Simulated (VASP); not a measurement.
A run of VASP 6.6.1 is set up as follows.

Contents of POSCAR:

```
Si
1.0
    2.3219529570     -3.9352796608      0.0000000000
    2.3219529570      3.9352796608      0.0000000000
    0.0000000000      0.0000000000      4.6500831006
Si
4
Direct
    0.1525000000      0.8475000000      0.0785000000
    0.6525000000      0.3475000000      0.4215000000
    0.8475000000      0.1525000000      0.9215000000
    0.3475000000      0.6525000000      0.5785000000
```

File INCAR.step1:

```
SYSTEM = Si
PREC = Accurate
ENCUT = 520
ISMEAR = 0
SIGMA = 0.1
LREAL = .False.
LASPH = .True.
NELM = 80
NBANDS = 16
GGA = PE
ALGO = Normal
EDIFF = 1E-4
LWAVE = .True.
LCHARG = .False.
```

File INCAR.step2:

```
SYSTEM = Si
PREC = Accurate
ENCUT = 520
EDIFF = 1E-7
ISMEAR = 0
SIGMA = 0.1
LREAL = .False.
LASPH = .True.
NELM = 80
ALGO = Normal
ISIF = 2
LWAVE = .False.
LCHARG = .False.
METAGGA = R2SCAN
LMIXTAU = .True.
NBANDS = 16
ISTART = 1
```

File KPOINTS:

```
Automatic mesh
0
Gamma
  4 4 4
  0 0 0
```

Potentials or basis: VASP PAW PBE potentials, release 64 (Si).

The run is started by

```bash
$ cat potpaw_PBE.64/Si/POTCAR > POTCAR
$ cp INCAR.step1 INCAR
$ mpirun -np 1 vasp_std > vasp.out
$ cp INCAR.step2 INCAR
$ mpirun -np 1 vasp_std > vasp.out
```

(1) What does it give for the band gap on the k mesh?

(2) What does it give for the largest force?

## Answers

(1) zero (bands 8 and 9 overlap by 2.00 eV).

(2) 0.806 eV/Å.

Caveat: the k points lie up to 0.39 Å⁻¹ apart, too coarse for converged energies and pressures of a metal; the PAW data sets were made with another functional, which shifts forces and pressure a little.

The r2SCAN single point behind this (4 atoms in its input) needed 3.7 min of wall time on one MPI rank of AMD EPYC 7R13. The host was shared with other jobs.
